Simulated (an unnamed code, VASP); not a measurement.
**InPd in VASP and in the unnamed code**

INCAR

```
SYSTEM = InPd
  PREC = Accurate
  ENCUT = 520
  EDIFF = 1E-6
  ISMEAR = 0
  SIGMA = 0.1
  LREAL = .False.
  LASPH = .True.
  NELM = 60
  ALGO = Fast
  ISIF = 2
  LWAVE = .False.
  LCHARG = .False.
  GGA = PE
  NBANDS = 18
```

KPOINTS

```
regular mesh
0
Gamma
  14 14 14
  0 0 0
```

The input POSCAR:

```
InPd
1.0
    3.2029726563      0.0000000000      0.0000000000
    0.0000000000      3.2029726563      0.0000000000
    0.0000000000      0.0000000000      3.2029726563
In Pd
1 1
Direct
    0.0000000000      0.0000000000      0.0000000000
    0.5000000000      0.5000000000      0.5000000000
```

Input for the unnamed code:

```yaml
crystal:
  lattice:
    - [3.2029726563, 0.0, 0.0]
    - [0.0, 3.2029726563, 0.0]
    - [0.0, 0.0, 3.2029726563]
  atoms:
    - { symbol: In, position: [0.0, 0.0, 0.0] }
    - { symbol: Pd, position: [0.5, 0.5, 0.5] }
basis:
  ecutwfc: 420
kpoints:
  mp_grid: { grid: [14, 14, 14] }
hamiltonian:
  xc: pbe
scf:
  occupations: { method: gaussian, width: 0.1 }
output:
  forces: true
  stress: true
  eigenvalues: true
  write_density: true
  write_potential: true
  elf: true
  volumetric_format: npy
```

Alike in both runs: task single point; functional PBE; k mesh 14 × 14 × 14; occupations gaussian, width 0.1 eV; no spin polarisation.

|  | VASP | unnamed code |
| --- | --- | --- |
| version | VASP 6.6.1 | unnamed code |
| potentials or method | VASP PAW PBE potentials, release 64 (In_d, Pd), cutoff 520 eV | scalar-relativistic, plane waves, PAW |
| valence electrons in the cell | 23 | 31 |

VASP gave:

| Item | Value |
| --- | --- |
| gap on the k mesh at the Fermi level (eV) | none |
| pressure (GPa) | 14.0 |

Question: Which values does the unnamed code return?

Answer: gap on the k mesh at the Fermi level (eV): none; pressure (GPa): 13.7.

A gap of «none» marks a metal or a gap that the smearing closes. VASP's potentials hold 23 valence electrons a cell and the unnamed code's 31, so a difference there can come from the potentials and not from the codes.

How long it took:

|  | VASP | unnamed code |
| --- | --- | --- |
| wall time | not given | 2.4 s |
| run on | 1 core | 1 thread |
| processor | Intel Xeon 8259CL | Intel Xeon 6975P-C (Granite Rapids) |
| launch command | `mpirun -np 1 vasp_std > vasp.out` | `dft run input.yaml --threads 1 --pin off --max-ram 2560MiB --backend cpu --events-out ev --progress --plain --runs-dir out` |

Each time is that of a single run on a host shared with other jobs, which can slow it. A time includes anything else that the run computed. The unnamed code was a development build.
